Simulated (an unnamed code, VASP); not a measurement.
## SnO2: VASP beside the unnamed code

```
CELL_PARAMETERS angstrom
3.23058 0.00000 0.00000
-1.61529 2.79776 0.00000
0.00000 0.00000 10.79056
ATOMIC_POSITIONS crystal
Sn 0.00000 0.00000 0.00000
Sn 0.00000 0.00000 0.50000
O 0.33333 0.66667 0.90586
O 0.33333 0.66667 0.59414
O 0.66667 0.33333 0.09414
O 0.66667 0.33333 0.40586
```

Alike in both runs: functional LDA; k mesh 7 × 7 × 3; occupations fermi-dirac, width 0.05 eV; non-collinear spin, spin-orbit coupling.

```csv
,VASP,unnamed code
version,VASP 6.6.1,unnamed code
potentials or method,"VASP PAW LDA potentials, release 64 (Sn_d, O)",unnamed-code PAW
plane-wave cutoff (eV),520,420
valence electrons in the cell,52,52
task,single point,band structure
```

The unnamed code gave:

* pressure (GPa): -7.8
* traceless stress, the component that is largest in VASP (GPa): 2.86
* rms of the force components (eV/Å): 0.328

**Question.** What did VASP give for the same quantities?

**Answer.** Pressure (GPa): -7.2; traceless stress, the component that is largest in VASP (GPa): 2.45; rms of the force components (eV/Å): 0.300.

LDA's correlation is that of Perdew and Zunger in VASP and of Perdew and Wang (1992) in the unnamed code. Atom by atom the forces differ by 0.027 eV/Å (rms over components).

How long it took:

|  | VASP | unnamed code |
| --- | --- | --- |
| wall time | not given | 84 s |
| run on | 1 core | 2 threads |
| processor | Intel Xeon 6975P-C (Granite Rapids) | Intel Xeon at 2.7 GHz |
| launch command | `mpirun -np 1 vasp_ncl > vasp.out` | `dft run input.yaml --threads 2 --pin off --max-ram 5632MiB --backend cpu --events-out ev --progress --plain --runs-dir out` |

Each run was timed once on a shared host, so it is rough. A time includes anything else that the run computed. The unnamed code was a development build. These times show the scale of the cost.
